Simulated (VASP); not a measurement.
# In15GaP16 (a cell with a defect) in VASP: single point with PBE

Aim: the single point of In15GaP16 (a cell with a defect) with PBE.

Everything below comes from runs of VASP 6.6.1. Logs are shortened: lines on timing, memory, paths and dates and some standing lists are left out, and cuts for length are marked.

**1. The cell of the first run**

The cell holds a defect, 32 atoms: a = 10.233 Å, b = 10.233 Å, c = 10.233 Å, α = 109.47°, β = 109.47°, γ = 109.47°.

**2. Single point, PBE, collinear spin**

The input, INCAR:

```
ALGO     = Normal         # electronic algorithm
EDIFF    = 1E-6           # SCF threshold, eV
ENCUT    = 400            # plane-wave cutoff, eV
GGA      = PE             # functional
GGA_COMPAT= F            
ISIF     = 2              # what is computed and relaxed
ISMEAR   = -1             # smearing method
ISPIN    = 2              # spin polarisation
LASPH    = T              # aspherical terms in the spheres
LCHARG   = F              # write CHGCAR
LORBIT   = 11             # projections on sites
LREAL    = Auto         
LWAVE    = F              # write WAVECAR
MAGMOM   = 0 0 0 0 0 0 0 0 0 0 0 0 0 0 0 0 0.05 0.03 0.04 0.05 0.04 0.03 0.04 0.05 0.04 0.04 0.04 0.04 0.05 0.04 0.04 0.05 # initial moments
NBANDS   = 170            # bands
NELECT   = 287.0        
NELM     = 200            # most SCF steps
NUPDOWN  = 1.0            # fixed moment
PREC     = Accurate       # precision mode
SIGMA    = 0.01           # smearing width, eV
```

The input, KPOINTS:

```
k-points
0
Gamma
  1 1 1
```

The input, POSCAR:

```
In15GaP16
1.0
   -5.9082634705      5.9082634705     -5.9082634705
    5.9082634705      5.9082634705      5.9082634705
    5.9082634705     -5.9082634705     -5.9082634705
In Ga P
15 1 16
Direct
    0.0058628266      0.0040738431      0.0056588919
    0.0030218837      0.2517277727      0.7470529307
    0.0012143514      0.4963816551      0.4976026995
    0.0032910957      0.7552263426      0.2534430845
    0.2516506530      0.0043407461      0.7472721025
    0.2489661660      0.4983223270      0.2521052647
    0.2532821027      0.7508882488      0.0006122114
    0.4980578093      0.0035470714      0.5002974434
    0.4978701238      0.2508379774      0.2522195205
    0.4976787985      0.4978259692     -0.0046381563
    0.4991742476      0.7445236755      0.7459039732
    0.7562321898      0.0023447619      0.2530688547
    0.7506879888      0.2517909535     -0.0008871092
    0.7453209899      0.4969841032      0.7461552686
    0.7501886429      0.7496908183      0.4998740790
    0.2486776360      0.2499343975      0.4987318116
   -0.0005977782      0.0017970044      0.7519180729
    0.0144213292      0.2506133807      0.4996154671
    0.0002517309      0.5025798155      0.2501341677
   -0.0039980309      0.7484205331     -0.0018539575
    0.2497689878      0.0154283839      0.4994324325
    0.2502977412      0.2515579219      0.2648661733
    0.2493850415      0.4996129343      0.0013889324
    0.2476086930      0.7520124193      0.7479047626
    0.5023163851      0.0020940552      0.2508310760
    0.4990883484      0.2508503180      0.0018887928
    0.4839795596      0.4850987831      0.7347689820
    0.4982304334      0.7522382850      0.4983772951
    0.7464656030     -0.0018363201     -0.0021827891
    0.7514755553      0.2503394987      0.7488188088
    0.7514407155      0.5000440986      0.4997133651
    0.7478921795      0.7485164456      0.2472396454
```

Potentials or basis: VASP PAW PBE potentials, release 64 (In_d, Ga_d, P).

Launch:

```console
$ cat potpaw_PBE.64/In_d/POTCAR potpaw_PBE.64/Ga_d/POTCAR potpaw_PBE.64/P/POTCAR > POTCAR
$ mpirun -np 1 vasp_gam > vasp.out
```

OUTCAR:

```text
EDIFF = 1E-6
   ENCUT = 400
   GGA = PE
   ISIF = 2
   ISMEAR = -1
   ISPIN = 2
   LASPH = T
   LORBIT = 11
   LREAL = Auto
   NELECT = 287.0
   NELM = 200
   NUPDOWN = 1.0
   PREC = Accurate

 ion  position               nearest neighbor table
   1  0.006  0.004  0.006-  20 2.56  22 2.57  17 2.57  29 2.61
   2  0.003  0.252  0.747-  23 2.55  17 2.56  18 2.57  30 2.58
   3  0.001  0.496  0.498-  19 2.55  24 2.57  18 2.57  31 2.58
   4  0.003  0.755  0.253-  19 2.56  20 2.57  32 2.57  21 2.57
   5  0.252  0.004  0.747-  26 2.55  21 2.57  24 2.57  17 2.59
   6  0.249  0.498  0.252-  19 2.55  28 2.56  23 2.57  22 2.58
[... 24 lines left out ...]
  31  0.751  0.500  0.500-  14 2.55  15 2.56   9 2.56   3 2.58
  32  0.748  0.749  0.247-  12 2.55  10 2.57   4 2.57  15 2.57

  LATTYP: Found a body centered cubic cell.
 ALAT       =    11.8165269410

  Lattice vectors:

 A1 = (  -5.9082634705,   5.9082634705,  -5.9082634705)
 A2 = (   5.9082634705,   5.9082634705,   5.9082634705)
 A3 = (   5.9082634705,  -5.9082634705,  -5.9082634705)

Analysis of symmetry for initial positions (statically):
=====================================================================
 Subroutine PRICEL returns:
 Original cell was already a primitive cell.

 Routine SETGRP: Setting up the symmetry group for a
 body centered cubic supercell.

 Subroutine GETGRP returns: Found  1 space group operations
 (whereof  1 operations were pure point group operations)
 out of a pool of 48 trial point group operations.

The static configuration has the point symmetry C_1 .

Analysis of symmetry for dynamics (positions and initial velocities):
=====================================================================
 Subroutine PRICEL returns:
 Original cell was already a primitive cell.

 Routine SETGRP: Setting up the symmetry group for a
 body centered cubic supercell.

 Subroutine GETGRP returns: Found  1 space group operations
 (whereof  1 operations were pure point group operations)
 out of a pool of 48 trial point group operations.

The dynamic configuration has the point symmetry C_1 .

Analysis of structural, dynamic, and magnetic symmetry:
=====================================================================
 Subroutine PRICEL returns:
 Original cell was already a primitive cell.

 Routine SETGRP: Setting up the symmetry group for a
 body centered cubic supercell.

[... 181 lines left out ...]
  ---------------------------------------------------
  ext. energy  EPLUGINS =         0.00000000
  ---------------------------------------------------
  free energy    TOTEN  =      -136.92812924 eV

  energy without entropy =     -136.92327711  energy(sigma->0) =     -136.92570318

 E-fermi :   4.8537     XC(G=0):  -9.1031

 val. band max:        4.8204757141   @ k =   0.0000   0.0000   0.0000
 cond. band min:       4.8814957553   @ k =   0.0000   0.0000   0.0000
 fundamental gap:      0.0610200412
 Fermi energy:         5.0789112127

 spin component 1

 k-point     1 :       0.0000    0.0000    0.0000
  band No.  band energies     occupation
      1      -9.7886      1.00000
      2      -9.7792      1.00000
      3      -9.7783      1.00000
      4      -9.6951      1.00000
      5      -9.6942      1.00000
      6      -9.5208      1.00000
[... 147 lines left out ...]
    154       7.6423      0.00000
    155       7.6539      0.00000
 Fermi energy:         4.8536903237

 spin component 2

 k-point     1 :       0.0000    0.0000    0.0000
  band No.  band energies     occupation
      1      -9.7821      1.00000
      2      -9.7779      1.00000
      3      -9.7770      1.00000
      4      -9.6948      1.00000
      5      -9.6938      1.00000
      6      -9.5149      1.00000
[... 147 lines left out ...]
    154       7.6652      0.00000
    155       7.6757      0.00000
 [bands above 155 left out]

------------------------ aborting loop because EDIFF is reached ----------------------------------------

  FORCE on cell =-STRESS in cart. coord.  units (eV):
  Direction    XX          YY          ZZ          XY          YZ          ZX
  --------------------------------------------------------------------------------------
  -------------------------------------------------------------------------------------
  Total       -6.6561998     -6.5851314     -6.3880259      1.8720668      1.6425331     -1.5675300
  in kB      -12.9269891    -12.7889672    -12.4061692      3.6357363      3.1899595     -3.0442961
  external PRESSURE =     -12.7073752 kB  Pullay stress =       0.0000000 kB

 VOLUME and BASIS-vectors are now :
 -----------------------------------------------------------------------------
  energy-cutoff  :      400.00
  volume of cell :      824.97
      direct lattice vectors                 reciprocal lattice vectors
    -5.908263470  5.908263470 -5.908263470     0.000000000  0.084627235 -0.084627235
     5.908263470  5.908263470  5.908263470     0.084627235  0.084627235  0.000000000
     5.908263470 -5.908263470 -5.908263470     0.084627235  0.000000000 -0.084627235

 POSITION                                       TOTAL-FORCE (eV/Angst)
 -----------------------------------------------------------------------------------
      0.02286      0.02527     -0.04400         0.030229     -0.152806      0.105792
      5.88321     -2.90866     -2.94437        -0.050994     -0.024932     -0.102244
      5.86555     -0.00004     -0.01439         0.065524      0.099339     -0.095344
      5.94004      2.98411      2.94522        -0.061146      0.072583      0.067491
      2.95391     -2.90262     -5.87625         0.030909     -0.086369     -0.004389
      2.96277      2.92567     -0.01624        -0.071893      0.092402     -0.086572
[... 24 lines left out ...]
      1.46712      4.44166     -4.43776         0.002885     -0.047623      0.063513
      1.46445      7.38042     -1.45707         0.047101     -0.091202     -0.023305
 -----------------------------------------------------------------------------------
    total drift:                                0.001519     -0.000896     -0.001267

  FREE ENERGIE OF THE ION-ELECTRON SYSTEM (eV)
  ---------------------------------------------------
  free  energy   TOTEN  =      -136.9281292403 eV

  energy  without entropy=     -136.9232771099  energy(sigma->0) =     -136.92570318

 total charge

# of ion       s       p       d       tot
------------------------------------------
    1        0.811   0.721   9.894  11.426
    2        0.811   0.730   9.896  11.437
    3        0.811   0.730   9.896  11.437
    4        0.811   0.728   9.896  11.434
    5        0.811   0.724   9.895  11.430
    6        0.811   0.731   9.896  11.438
[... 24 lines left out ...]
   31        1.014   1.496   0.000   2.510
   32        1.014   1.493   0.000   2.508
--------------------------------------------------
tot         29.220  35.524 158.437 223.181

 magnetization (x)

# of ion       s       p       d       tot
------------------------------------------
    1       -0.002   0.002   0.004   0.004
    2       -0.002   0.001   0.004   0.003
    3       -0.002   0.001   0.004   0.003
    4       -0.002   0.002   0.004   0.004
    5       -0.002   0.002   0.004   0.004
    6       -0.002   0.002   0.004   0.004
[... 24 lines left out ...]
   31        0.001   0.027   0.000   0.028
   32        0.001   0.031   0.000   0.033
--------------------------------------------------
tot         -0.011   0.505   0.062   0.556
```

Wall time 10 min (1 thread of Oxide Virtual Turin-like, shared host); peak memory 0.91 GiB.

What came out:

| Quantity | Value |
| --- | --- |
| Free energy | -136.9281 eV |
| Largest force | 0.188 eV/Å |
| Net moment | 1.00 μB per cell |
| Site moments | In +0.00; Ga +0.00; P +0.04, +0.02, +0.03 (each value once) μB |
| Valence electrons inside the program's atomic spheres | In 11.43, 11.44, 11.42 (each value once); Ga 11.61; P 2.50, 2.51 (each value once) |

Forces on the atoms (eV/Å):
```
In   0.030 -0.153  0.106
In  -0.051 -0.025 -0.102
In   0.066  0.099 -0.095
In  -0.061  0.073  0.067
In   0.031 -0.086 -0.004
In  -0.072  0.092 -0.087
In   0.065 -0.050  0.140
In  -0.078  0.076 -0.015
In  -0.033  0.049 -0.080
In  -0.050  0.038 -0.015
In   0.124 -0.049  0.093
In  -0.048  0.040  0.087
In  -0.062 -0.074 -0.073
In   0.048  0.020 -0.036
In   0.005  0.076  0.010
Ga  -0.045  0.102 -0.121
P   -0.028  0.023  0.002
P    0.038 -0.065  0.072
P    0.053 -0.066  0.105
P   -0.068  0.072 -0.094
P    0.034 -0.056  0.033
P    0.035 -0.017  0.065
P    0.060 -0.027  0.025
P   -0.070  0.034 -0.071
P   -0.002 -0.033 -0.019
P    0.000  0.012  0.020
P    0.004 -0.009 -0.015
P    0.005 -0.027 -0.022
P   -0.026  0.092 -0.056
P    0.046 -0.023  0.042
P    0.003 -0.048  0.064
P    0.047 -0.091 -0.023
```

Caveat: the k points lie up to 0.75 Å⁻¹ apart; the cell carries a net charge on a neutralising background, which shifts energy and pressure; the cell is charged against a uniform background, so pressure and absolute levels hang on convention; spin-orbit coupling is left out, which moves the levels of the heavy elements; the total moment is fixed, so each spin has its own Fermi level and the state may be an excited one.
